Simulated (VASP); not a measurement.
Crystal: Li3SiN2.

```xyz
6
Lattice="4.2149 0.0000 0.0000 0.0000 4.2149 0.0000 0.0000 0.0000 4.7032" Properties=species:S:1:pos:R:3 pbc="T T T"
Li    2.1075    2.1075    2.3516
Li    0.0000    2.1075    2.3516
Li    2.1075    0.0000    2.3516
Si    0.0000    0.0000    0.0000
N     0.0000    0.0000    2.3516
N     2.1075    2.1075    0.0000
```

The cell was generated, and may not be a known phase.

```yaml
Program: VASP 6.6.1
Task: relaxation of cell and atoms
Functional: PBE
Potentials_or_basis: VASP PAW PBE potentials, release 64 (Li_sv, Si, N)
Cutoff: 600 eV
k_mesh: 4 × 4 × 4
Occupations: gaussian, width 0.1 eV
Spin: no spin polarisation
```

At the start: pressure -15.8 GPa; volume 13.93 Å³/atom.

Problem. Where does the relaxation end?

Solution. Over 9 steps the energy falls by 515.6 meV/atom and the volume is 10.53 Å³/atom (-24.4 %); space group P4/mmm (No. 123, to 0.1 Å) before and after.

Step by step:
```csv
step,energy change (eV),largest force (eV/Å),pressure (GPa),volume (Å³)
1,0.0000,0.0000,-15.79,83.55
2,-2.1231,0.0000,-11.04,67.81
3,-2.8461,0.0000,-1.61,59.50
4,-2.9125,0.0000,4.77,56.12
5,-2.9137,0.0000,2.82,56.93
6,-3.0148,0.0000,3.43,58.11
7,-3.0460,0.0000,4.68,59.24
8,-3.0938,0.0000,-0.25,63.36
9,-3.0938,0.0000,-0.08,63.19
```

Final structure:
```
Li Si N
1.0
     4.21711    0.00000    0.00000
     0.00000    4.21711    0.00000
     0.00000    0.00000    3.55309
Li Si N
3 1 2
Direct
  0.50000 0.50000 0.50000
  0.00000 0.50000 0.50000
  0.50000 0.00000 0.50000
  0.00000 0.00000 0.00000
  0.00000 0.00000 0.50000
  0.50000 0.50000 0.00000
```

Caveat: the k points lie up to 0.44 Å⁻¹ apart in the final cell, too coarse for converged energies and pressures of a metal; the cutoff is under 1.25 times the usual one of these potentials, so pressure, stress and relaxed cells hold a basis-set (Pulay) error; the volume moved by over 15 % at a fixed basis, so the end points are rough; an odd number of electrons without spin polarisation forces a metal; a magnetic or distorted state may lie lower.

Time and hardware: the PBE cell relaxation behind this (6 atoms in its input) took 75 s on one MPI rank of Intel Xeon Platinum 8559C (Emerald Rapids). Launch command: `mpirun -np 1 vasp_std > vasp.out`. The host was shared, so the time is rough.
